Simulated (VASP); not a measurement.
Here is a VASP 6.6.1 calculation.

Contents of INCAR:

```
PREC     = Accurate       # precision mode
ENCUT    = 500            # plane-wave cutoff, eV
EDIFF    = 1E-6           # SCF threshold, eV
ISMEAR   = 0              # smearing method
SIGMA    = 0.02           # smearing width, eV
LREAL    = False          # projectors in reciprocal space
LASPH    = True           # aspherical terms in the spheres
NELM     = 120            # most SCF steps
ALGO     = Normal         # electronic algorithm
ISIF     = 2              # what is computed and relaxed
LWAVE    = False          # write WAVECAR
LCHARG   = False          # write CHGCAR
GGA      = PE             # functional
NBANDS   = 15             # bands
GGA_COMPAT= False
```

KPOINTS

```
regular mesh
0
Gamma
  6 6 6
```

The input POSCAR:

```
CsCl
1.0
    0.0000000000      3.5279712000      3.5279712000
    3.5279712000      0.0000000000      3.5279712000
    3.5279712000      3.5279712000      0.0000000000
Cs Cl
1 1
Direct
    0.0000000000      0.0000000000      0.0000000000
    0.5000000000      0.5000000000      0.5000000000
```

Potentials or basis: VASP PAW PBE potentials, release 64 (Cs_sv, Cl).

Run with:

```sh
$ cat potpaw_PBE.64/Cs_sv/POTCAR potpaw_PBE.64/Cl/POTCAR > POTCAR
$ mpirun -np 1 vasp_std > vasp.out
```

(1) What does it give for the band gap on the k mesh?

(2) Predict the pressure.

Answers

(1) 4.86 eV, indirect (least direct gap 4.87 eV).

(2) 0.1 GPa.

Caveat: the cell differs from its parent crystal (strained); spin-orbit coupling is left out, which moves the levels of the heavy elements.

Time and hardware: the PBE single point behind this (2 atoms in its input) needed 28 s of wall time on one MPI rank of Intel Xeon 8259CL. The host was shared, so the time is rough.
